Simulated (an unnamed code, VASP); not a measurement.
# Two plane-wave programs on GaN

INCAR

```
SYSTEM = GaN
  PREC = Accurate
  ENCUT = 520
  EDIFF = 1E-6
  ISMEAR = 0
  SIGMA = 0.04
  LREAL = .False.
  LASPH = .True.
  NELM = 120
  ALGO = Normal
  ISIF = 2
  LWAVE = .False.
  LCHARG = .False.
  LDIPOL = .True.
  IDIPOL = 3
  DIPOL = 0.5 0.5 0.657
  GGA = PE
  IVDW = 12
  NBANDS = 16
  GGA_COMPAT = .False.
  NELMDL = -8
```

Contents of KPOINTS:

```
regular mesh
0
Gamma
  12 12 1
  0 0 0
```

File POSCAR:

```
GaN
1.0
    3.2591232311      0.0000000000      0.0000000000
   -1.6295616155      2.8224835122      0.0000000000
    0.0000000000      0.0000000000     21.3200000000
Ga N
1 1
Direct
    0.3333333333      0.6666666667      0.6560337652
    0.6666666667      0.3333333333      0.6574327665
```

Input for the unnamed code:

```yaml
crystal:
  lattice:
    - [3.2591232311, 0.0, 0.0]
    - [-1.6295616155, 2.8224835122, 0.0]
    - [0.0, 0.0, 21.32]
  atoms:
    - { symbol: Ga, position: [0.3333333333, 0.6666666667, 0.6560337652] }
    - { symbol: "N", position: [0.6666666667, 0.3333333333, 0.6574327665] }
basis:
  ecutwfc: 420
kpoints:
  mp_grid: { grid: [12, 12, 1] }
hamiltonian:
  xc: pbe
  dispersion: d3bj
  pseudopotentials: { kind: paw, paw: { folder: soft_1 } }
scf:
  occupations: { method: gaussian, width: 0.04 }
  n_extra_bands: 6
  max_iter: 160
output:
  forces: true
  eigenvalues: true
  write_density: true
  write_potential: true
  elf: true
  volumetric_format: npy
efield:
  axis: 3
  dipole_correction: true
```

Alike in both runs: task single point; functional PBE; dispersion D3(BJ); k mesh 12 × 12 × 1; occupations gaussian, width 0.04 eV; no spin polarisation.

```csv
,VASP,unnamed code
version,VASP 6.6.1,unnamed code
potentials or method,"VASP PAW PBE potentials, release 64 (Ga_d, N), cutoff 520 eV","scalar-relativistic, plane waves, PAW"
valence electrons in the cell,18,18
```

|  | VASP | unnamed code | unnamed code less VASP |
| --- | --- | --- | --- |
| gap on the k mesh at the Fermi level (eV) | 1.88 | 1.89 | +0.001 |
| least direct gap on the mesh (eV) | 2.29 | 2.28 | -0.009 |
| rms of the force components (eV/Å) | 0.064 | 0.063 | -0.0007 |

Atom by atom the forces differ by 0.001 eV/Å (rms over components). The unnamed code's warnings: xc potential rough in thin density.

Time and hardware:

|  | unnamed code | VASP |
| --- | --- | --- |
| wall time | 2 s | not given |
| run on | 2 threads | 1 core |
| processor | Intel Xeon 6975P-C (Granite Rapids) | AMD EPYC 7R43 (Zen 3) |
| launch command | `dft run input.yaml --threads 2 --pin off --max-ram 5120MiB --backend cpu --events-out ev --progress --plain --runs-dir out` | `mpirun -np 1 vasp_std > vasp.out` |

Each run was timed once on a shared host, so it is rough. A run may also have computed things that aren't shown. The unnamed code was a development build. These times show the scale of the cost.
